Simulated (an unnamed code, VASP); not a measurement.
HfSi4 in VASP and in the unnamed code

```
Hf Si
1.0
     4.70309    0.00000    0.00000
     0.00000    4.70309    0.00000
     0.00000    0.00000    3.83489
Hf Si
1 4
Direct
  0.50000 0.50000 0.89856
  0.82509 0.50000 0.21329
  0.17491 0.50000 0.21329
  0.50000 0.82509 0.21329
  0.50000 0.17491 0.21329
```

Alike in both runs: task relaxation of cell and atoms; functional PBE; k mesh 4 × 4 × 4; occupations gaussian, width 0.1 eV; no spin polarisation.

|  | VASP | unnamed code |
| --- | --- | --- |
| version | VASP 6.6.1 | unnamed code |
| potentials or method | VASP PAW PBE potentials, release 64 (Hf_pv, Si), cutoff 600 eV | scalar-relativistic, plane waves, PAW |
| valence electrons in the cell | 26 | 42 |

|  | VASP | unnamed code | unnamed code less VASP |
| --- | --- | --- | --- |
| gap on the k mesh at the Fermi level, each at its own relaxed structure (eV) | none | none | - |
| relaxed volume (Å³/atom) | 28.92 | 28.77 | -0.142 |
| relaxed length of the cell vector where the two differ most in proportion (Å) | 5.782 | 5.767 | -0.0146 |

A gap of «none» marks a metal or a gap that the smearing closes. VASP's potentials hold 26 valence electrons a cell and the unnamed code's 42, so a difference there can come from the potentials and not from the codes.

The k mesh is coarse, so the values compare programs but aren't converged. Spin-orbit coupling is off throughout. Noted on VASP's run: the volume moved by over 15 %.

How long it took:

|  | VASP | unnamed code |
| --- | --- | --- |
| wall time | not given | 123 s |
| run on | 1 core | 1 thread |
| processor | Intel Xeon 8259CL | Intel Xeon at 2.5 GHz (Skylake/Cascade Lake) |
| launch command | `mpirun -np 1 vasp_std > vasp.out` | `dft run input.yaml --threads 1 --pin off --max-ram 2560MiB --backend cpu --events-out ev --progress --plain --runs-dir out` |

Each run was timed once on a shared host, so it is rough. The unnamed code's time covers its whole relaxation, of 11 steps. The unnamed code was a development build. These times show the scale of the cost.
